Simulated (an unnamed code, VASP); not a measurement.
# One calculation of P, two programs

Contents of POSCAR:

```
P
1.0
   -1.6407647418      2.4397100862      1.9147124599
    1.6407647418     -2.4397100862      1.9147124599
    1.6407647418      2.4397100862     -1.9147124599
P
2
Direct
    0.8033091100      0.0533091100      0.7500000000
    0.1966908900      0.9466908900      0.2500000000
```

Contents of INCAR.step1:

```
SYSTEM = P
PREC = Accurate
ENCUT = 520
ISMEAR = 0
SIGMA = 0.15
LREAL = .False.
LASPH = .True.
NELM = 100
NBANDS = 12
GGA = PE
ALGO = Normal
EDIFF = 1E-4
LWAVE = .True.
LCHARG = .False.
```

Contents of INCAR.step2:

```
SYSTEM = P
PREC = Accurate
ENCUT = 520
EDIFF = 1E-6
ISMEAR = 0
SIGMA = 0.15
LREAL = .False.
LASPH = .True.
NELM = 100
ALGO = Normal
ISIF = 2
LWAVE = .False.
LCHARG = .False.
METAGGA = R2SCAN
LMIXTAU = .True.
NBANDS = 12
ISTART = 1
```

Contents of KPOINTS:

```
regular mesh
0
Gamma
  18 18 18
  0 0 0
```

Input for the unnamed code:

```yaml
crystal:
  lattice:
    - [-1.6407647418, 2.4397100862, 1.9147124599]
    - [1.6407647418, -2.4397100862, 1.9147124599]
    - [1.6407647418, 2.4397100862, -1.9147124599]
  atoms:
    - { symbol: P, position: [0.80330911, 0.05330911, 0.75] }
    - { symbol: P, position: [0.19669089, 0.94669089, 0.25] }
basis:
  ecutwfc: 500
kpoints:
  mp_grid: { grid: [18, 18, 18] }
hamiltonian:
  xc: r2scan
scf:
  occupations: { method: gaussian, width: 0.15 }
output:
  forces: true
  stress: true
  eigenvalues: true
```

Change from the starting cell: strain -0.030 along x and y, +0.030 along z, atoms carried along.

Alike in both runs: task single point; functional r2SCAN; k mesh 18 × 18 × 18; occupations gaussian, width 0.15 eV; no spin polarisation.

|  | VASP | unnamed code |
| --- | --- | --- |
| version | VASP 6.6.1 | unnamed code |
| potentials or method | VASP PAW PBE potentials, release 64 (P) | scalar-relativistic, plane waves, PAW |
| plane-wave cutoff (eV) | 520 | 500 |
| valence electrons in the cell | 10 | 10 |

```tsv
	VASP	unnamed code	unnamed code less VASP
gap on the k mesh at the Fermi level (eV)	none	none	-
pressure (GPa)	5.2	5.8	+0.62
traceless stress, the component that is largest in VASP (GPa)	-6.45	-6.32	+0.137
rms of the force components (eV/Å)	0.005	0.057	+0.0513
```

VASP's potentials were made for PBE, not for r2SCAN. Atom by atom the forces differ by 0.062 eV/Å (rms over components). A gap of «none» marks a metal or a gap that the smearing closes.

Run times:

- unnamed code: 42 s of wall time on 1 thread of an Intel Xeon Platinum 8259CL (Skylake/Cascade Lake), started by `dft run input.yaml --threads 1 --pin off --max-ram 2560MiB --backend cpu --events-out ev --progress --plain --runs-dir out`.

Each time is that of a single run on a host shared with other jobs, which can slow it. A time includes anything else that the run computed. The unnamed code was a development build.
